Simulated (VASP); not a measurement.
**PtS2: single point with PBEsol**

Crystal: PtS2.

```
Pt S
1.0
     3.60803    0.00000    0.00000
    -1.80401    3.12464    0.00000
     0.00000    0.00000    4.72588
Pt S
1 2
Cartesian
  0.0000 0.0000 0.0000
  0.0000 2.0831 1.1892
  1.8040 1.0415 3.5367
```

This cell differs from its parent crystal: in-plane strain +0.01.

- Program: VASP 6.6.1
- Task: single point
- Functional: PBEsol
- Potentials or basis: VASP PAW PBE potentials, release 64 (Pt, S)
- Cutoff: 500 eV
- k mesh: 10 × 10 × 6
- Occupations: gaussian, width 0.01 eV
- Spin: no spin polarisation

```
Pressure               : -2.9 GPa
Largest force          : 0.164 eV/Å
Band gap on the k mesh : 0.12 eV (least direct gap 0.85 eV)
```

Forces in eV/Å, atoms in the order of the input:
```
Pt   0.000  0.000  0.000
S    0.000  0.000 -0.164
S    0.000  0.000  0.164
```

Stress tensor (GPa, compression positive):
```
-3.73  0.00  0.00
 0.00 -3.73  0.00
 0.00  0.00 -1.36
```

Levels at points of the mesh, in eV from the valence-band top:
```
           k point  band 7  band 8  band 9  band 10  band 11  band 12  band 13  band 14  band 15  band 16
(0.00, 0.00, 0.00)   -4.16   -2.35   -1.55    -1.55     0.00     1.33     1.33     3.66     4.81     7.35
(0.50, 0.00, 0.00)   -3.95   -3.85   -3.55    -3.47    -2.87     0.82     2.28     5.09     6.21     7.34
(0.00, 0.00, 0.50)   -4.21   -3.13   -1.99    -1.99    -1.47     2.26     2.26     5.18     6.62     6.81
(0.50, 0.00, 0.50)   -3.57   -3.55   -3.22    -3.17    -1.50     0.95     1.59     4.86     4.98     7.66
```

Wall time 32 s on 1 thread of Intel Xeon 8481C, on a shared host, peak memory 0.21 GiB.

Caveat: the cell differs from its parent crystal (in-plane strain +0.01); the PAW data sets were made with another functional, which shifts forces and pressure a little; spin-orbit coupling is left out, which moves the levels of the heavy elements. A k mesh can miss the band edges.
